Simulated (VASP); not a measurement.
# CeC (Fm-3m) in VASP: a series of runs, part 2 of 2

VASP 6.6.1. The steps go on from the part before.

### 3 Electric field gradients, PBEsol (16.80 Å³/atom)

This run uses another cell than the first one, of 16.80 Å³/atom.

Input file INCAR:

```
SYSTEM = CeC
ALGO = Normal
EDIFF = 1E-8
ENCUT = 520
GGA = PS
GGA_COMPAT = .False.
ISIF = 2
ISMEAR = -1
LASPH = .True.
LCHARG = .False.
LEFG = .True.
LMAXMIX = 6
LREAL = .False.
LWAVE = .False.
NBANDS = 15
NELM = 200
PREC = Accurate
SIGMA = 0.03
```

Input file KPOINTS:

```
k-points
0
Gamma
  12 12 12
  0 0 0
```

Input file POSCAR:

```
CeC
1.0
    0.0000000000      2.5609826854      2.5609826854
    2.5609826854      0.0000000000      2.5609826854
    2.5609826854      2.5609826854      0.0000000000
Ce C
1 1
Direct
    0.0000000000      0.0000000000      0.0000000000
    0.5000000000      0.5000000000      0.5000000000
```

Potentials or basis: VASP PAW PBE potentials, release 64 (Ce, C).

The run is started by

```
$ cat potpaw_PBE.64/Ce/POTCAR potpaw_PBE.64/C/POTCAR > POTCAR
$ mpirun -np 1 vasp_std > vasp.out
```

OUTCAR:

```text
SYSTEM = CeC
   EDIFF = 1E-8
   ENCUT = 520
   GGA = PS
   ISIF = 2
   ISMEAR = -1
   LASPH = .True.
   LREAL = .False.
   NELM = 200
   PREC = Accurate

 ion  position               nearest neighbor table
   1  0.000  0.000  0.000-   2 2.56   2 2.56   2 2.56   2 2.56   2 2.56   2 2.56
   2  0.500  0.500  0.500-   1 2.56   1 2.56   1 2.56   1 2.56   1 2.56   1 2.56

  LATTYP: Found a face centered cubic cell.
 ALAT       =     5.1219653708

  Lattice vectors:

 A1 = (   0.0000000000,   2.5609826854,   2.5609826854)
[... 644 lines left out ...]
  ---------------------------------------------------
  free  energy   TOTEN  =       -16.2824798737 eV

  energy  without entropy=      -16.2781971750  energy(sigma->0) =      -16.28033852

 Electric field gradients (V/A^2)
---------------------------------------------------------------------
 ion       V_xx      V_yy      V_zz      V_xy      V_xz      V_yz
---------------------------------------------------------------------
   1       0.000     0.000    -0.000     0.000     0.000     0.000
   2      -0.000     0.000    -0.000     0.000     0.000     0.000
---------------------------------------------------------------------

 Electric field gradients after diagonalization (V/A^2)
 (convention: |V_zz| > |V_xx| > |V_yy|)
----------------------------------------------------------------------
 ion       V_xx      V_yy      V_zz     asymmetry (V_yy - V_xx)/ V_zz
----------------------------------------------------------------------
   1      -0.000    -0.000     0.000       0.000
   2      -0.000    -0.000     0.000       0.000
----------------------------------------------------------------------

           NMR quadrupolar parameters

 Cq : quadrupolar parameter    Cq=e*Q*V_zz/h
 eta: asymmetry parameters     (V_yy - V_xx)/ V_zz
 Q  : nuclear electric quadrupole moment in mb (millibarn)
----------------------------------------------------------------------
 ion       Cq(MHz)       eta       Q (mb)
----------------------------------------------------------------------
   1       0.000       0.000       1.000
   2       0.000       0.000       1.000
----------------------------------------------------------------------
```

OSZICAR:

```text
N       E                     dE             d eps       ncg     rms          rms(c)
DAV:   1     0.115929985930E+03    0.11593E+03   -0.68953E+03  2168   0.137E+03
DAV:   2    -0.524351827286E+01   -0.12117E+03   -0.10350E+03  2612   0.204E+02
DAV:   3    -0.191970004269E+02   -0.13953E+02   -0.12766E+02  3065   0.911E+01
[... 16 lines left out ...]
DAV:  20    -0.162824801108E+02    0.93986E-05   -0.16089E-05  3403   0.414E-02    0.922E-03
DAV:  21    -0.162824797011E+02    0.40971E-06   -0.13477E-06  3468   0.101E-02    0.307E-03
DAV:  22    -0.162824797411E+02   -0.40007E-07   -0.10382E-07  3233   0.226E-03    0.129E-03
DAV:  23    -0.162824798769E+02   -0.13581E-06   -0.56868E-08  3141   0.211E-03    0.190E-04
DAV:  24    -0.162824798737E+02    0.31578E-08   -0.39462E-09  1147   0.422E-04
   1 F= -.16282480E+02 E0= -.16280339E+02  d E =-.428270E-02
```

It took 88 s on 1 thread of Intel Xeon (Emerald Rapids), shared host; peak memory 0.2 GiB.

What came out:

- Free energy: -16.2825 eV
- Pressure: 0.2 GPa
- Band gap on the k mesh: zero (bands 8 and 9 overlap by 0.64 eV)
- Largest electric field gradient by atom: under 0.05 V/Å² on every atom

Levels at points of the mesh, in eV from the Fermi level:
```
           k point  band 4  band 5  band 6  band 7  band 8  band 9  band 10  band 11  band 12  band 13
(0.00, 0.00, 0.00)  -15.81   -9.15   -0.67   -0.67   -0.67    0.30     1.03     1.03     1.03     2.22
(0.50, 0.00, 0.00)  -15.96   -6.52   -3.43   -2.01   -2.01    0.57     0.61     0.61     0.93     0.93
(0.50, 0.50, 0.00)  -16.43   -9.18   -0.78   -0.26   -0.26    0.66     0.73     0.79     0.83     0.83
```

Caveat: the PAW data sets were made with another functional, which shifts forces and pressure a little; spin-orbit coupling is left out, which moves the levels of the heavy elements; semilocal functionals describe open f shells poorly, which spoils levels, moments and volumes. Spin polarisation is off, so any magnetic state and its effect on volume and gap are missing.

### 4 Electric field gradients, PBEsol (18.20 Å³/atom)

Input file INCAR:

```
SYSTEM = CeC
  ALGO = Normal
  EDIFF = 1E-8
  ENCUT = 520
  GGA = PS
  GGA_COMPAT = .False.
  ISIF = 2
  ISMEAR = -1
  LASPH = .True.
  LCHARG = .False.
  LEFG = .True.
  LMAXMIX = 6
  LREAL = .False.
  LWAVE = .False.
  NBANDS = 15
  NELM = 200
  PREC = Accurate
  SIGMA = 0.03
```

KPOINTS is that of step 3.

Input file POSCAR:

```
CeC
1.0
    0.0000000000      2.6302317203      2.6302317203
    2.6302317203      0.0000000000      2.6302317203
    2.6302317203      2.6302317203      0.0000000000
Ce C
1 1
Direct
    0.0000000000      0.0000000000      0.0000000000
    0.5000000000      0.5000000000      0.5000000000
```

Potentials or basis: VASP PAW PBE potentials, release 64 (Ce, C).

The run is started by

```
$ cat potpaw_PBE.64/Ce/POTCAR potpaw_PBE.64/C/POTCAR > POTCAR
$ mpirun -np 1 vasp_std > vasp.out
```

OUTCAR:

```text
SYSTEM = CeC
   EDIFF = 1E-8
   ENCUT = 520
   GGA = PS
   ISIF = 2
   ISMEAR = -1
   LASPH = .True.
   LREAL = .False.
   NELM = 200
   PREC = Accurate

 ion  position               nearest neighbor table
   1  0.000  0.000  0.000-
   2  0.500  0.500  0.500-

  LATTYP: Found a face centered cubic cell.
 ALAT       =     5.2604634406

  Lattice vectors:

 A1 = (   0.0000000000,   2.6302317203,   2.6302317203)
 A2 = (   2.6302317203,   0.0000000000,   2.6302317203)
 A3 = (   2.6302317203,   2.6302317203,   0.0000000000)

Analysis of symmetry for initial positions (statically):
=====================================================================
 Subroutine PRICEL returns:
 Original cell was already a primitive cell.

 Routine SETGRP: Setting up the symmetry group for a
 face centered cubic supercell.

[... 618 lines left out ...]
  energy-cutoff  :      520.00
  volume of cell :       36.39
      direct lattice vectors                 reciprocal lattice vectors
     0.000000000  2.630231720  2.630231720    -0.190097320  0.190097320  0.190097320
     2.630231720  0.000000000  2.630231720     0.190097320 -0.190097320  0.190097320
     2.630231720  2.630231720  0.000000000     0.190097320  0.190097320 -0.190097320

 POSITION                                       TOTAL-FORCE (eV/Angst)
 -----------------------------------------------------------------------------------
      0.00000      0.00000      0.00000         0.000000     -0.000000      0.000000
      2.63023      2.63023      2.63023        -0.000000      0.000000     -0.000000
 -----------------------------------------------------------------------------------
    total drift:                                0.000000      0.000000      0.000000

  FREE ENERGIE OF THE ION-ELECTRON SYSTEM (eV)
  ---------------------------------------------------
  free  energy   TOTEN  =       -16.2086694766 eV

  energy  without entropy=      -16.2044020972  energy(sigma->0) =      -16.20653579

 Electric field gradients (V/A^2)
---------------------------------------------------------------------
 ion       V_xx      V_yy      V_zz      V_xy      V_xz      V_yz
---------------------------------------------------------------------
   1       0.000    -0.000     0.000     0.000     0.000     0.000
   2       0.000     0.000     0.000     0.000     0.000     0.000
---------------------------------------------------------------------

 Electric field gradients after diagonalization (V/A^2)
 (convention: |V_zz| > |V_xx| > |V_yy|)
----------------------------------------------------------------------
 ion       V_xx      V_yy      V_zz     asymmetry (V_yy - V_xx)/ V_zz
----------------------------------------------------------------------
   1      -0.000    -0.000     0.000       0.000
   2      -0.000    -0.000     0.001       0.000
----------------------------------------------------------------------

           NMR quadrupolar parameters

 Cq : quadrupolar parameter    Cq=e*Q*V_zz/h
 eta: asymmetry parameters     (V_yy - V_xx)/ V_zz
 Q  : nuclear electric quadrupole moment in mb (millibarn)
----------------------------------------------------------------------
 ion       Cq(MHz)       eta       Q (mb)
----------------------------------------------------------------------
   1       0.000       0.000       1.000
   2       0.000       0.000       1.000
----------------------------------------------------------------------
```

stdout:

```text
POSCAR found type information on POSCAR CeC
 POSCAR found :  2 types and       2 ions
 scaLAPACK will be used
 -----------------------------------------------------------------------------
|                                                                             |
|                                                                             |
|     You enforced a specific xc type in the INCAR file but a different       |
|     I HOPE YOU KNOW WHAT YOU ARE DOING!                                     |
|                                                                             |
 -----------------------------------------------------------------------------

 LDA part: xc-table for (Slater+PW92), standard interpolation
 POSCAR, INCAR and KPOINTS ok, starting setup
 FFT: planning ... GRIDC
 FFT: planning ... GRID_SOFT
 FFT: planning ... GRID
 WAVECAR not read
 entering main loop
ion   1

ion   2
```

Run time: 73 s. Hardware: 1 thread of Intel Xeon 8481C, shared host; peak memory 0.2 GiB.

Results:

```yaml
Free_energy: -16.2087 eV
Pressure: -8.4 GPa
Band_gap_on_the_k_mesh: zero (bands 8 and 9 overlap by 0.30 eV)
Largest_electric_field_gradient_by_atom: under 0.05 V/Å² on every atom
```

Levels at points of the mesh, in eV from the Fermi level:
| k point | band 5 | band 6 | band 7 | band 8 | band 9 | band 10 | band 11 | band 12 |
| --- | --- | --- | --- | --- | --- | --- | --- | --- |
| (0.00, 0.00, 0.00) | -8.97 | -0.56 | -0.56 | -0.56 | 0.25 | 0.86 | 0.86 | 0.86 |
| (0.50, 0.00, 0.00) | -6.70 | -3.16 | -1.70 | -1.70 | 0.46 | 0.51 | 0.51 | 0.79 |
| (0.50, 0.50, 0.00) | -8.84 | -0.50 | -0.25 | -0.25 | 0.46 | 0.56 | 0.66 | 0.70 |

Caveat: the cell stands under tension; the PAW data sets were made with another functional, which shifts forces and pressure a little; spin-orbit coupling is left out, which moves the levels of the heavy elements; semilocal functionals describe open f shells poorly, which spoils levels, moments and volumes. Spin polarisation is off, so any magnetic state and its effect on volume and gap are missing.
